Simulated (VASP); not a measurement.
A run of VASP 6.6.1:

INCAR

```
SYSTEM = Ca4As
PREC     = Accurate       ! precision mode
ENCUT    = 600            ! plane-wave cutoff, eV
EDIFF    = 1E-6           ! SCF threshold, eV
ISMEAR   = 0              ! smearing method
SIGMA    = 0.1            ! smearing width, eV
LREAL    = .FALSE.        ! projectors in reciprocal space
LASPH    = .TRUE.         ! aspherical terms in the spheres
NELM     = 80             ! most SCF steps
ALGO     = Fast           ! electronic algorithm
ISIF     = 3              ! what is computed and relaxed
LWAVE    = .FALSE.        ! write WAVECAR
LCHARG   = .FALSE.        ! write CHGCAR
GGA      = PE             ! functional
IBRION   = 2              ! ionic algorithm
NSW      = 100            ! ionic steps
EDIFFG   = -0.01          ! ionic threshold
```

KPOINTS

```
Automatic mesh
0
G
  6 6 6
  0 0 0
```

POSCAR

```
Ca4As
1.0
    5.9583931359      0.0000000000      0.0000000000
    0.0000000000      5.9583931359      0.0000000000
    0.0000000000      0.0000000000      5.9583931359
Ca As
4 1
Direct
    0.2683886797      0.2683886797      0.2683886797
    0.7316113203      0.7316113203      0.2683886797
    0.7316113203      0.2683886797      0.7316113203
    0.2683886797      0.7316113203      0.7316113203
    0.0000000000      0.0000000000      0.0000000000
```

Potentials or basis: VASP PAW PBE potentials, release 64 (Ca_sv, As).

Launch:

```sh
$ cat potpaw_PBE.64/Ca_sv/POTCAR potpaw_PBE.64/As/POTCAR > POTCAR
$ mpirun -np 1 vasp_std > vasp.out
```

Hardware: 1 thread of Intel Xeon 8259CL, on a shared host.

Question: How long does it take, and how much memory?

Answer: Run time: 7.9 min on 1 thread of Intel Xeon 8259CL, with other jobs on the host, peak memory 0.38 GiB. Counts: scf iterations 30, k points 20, ion steps 2.
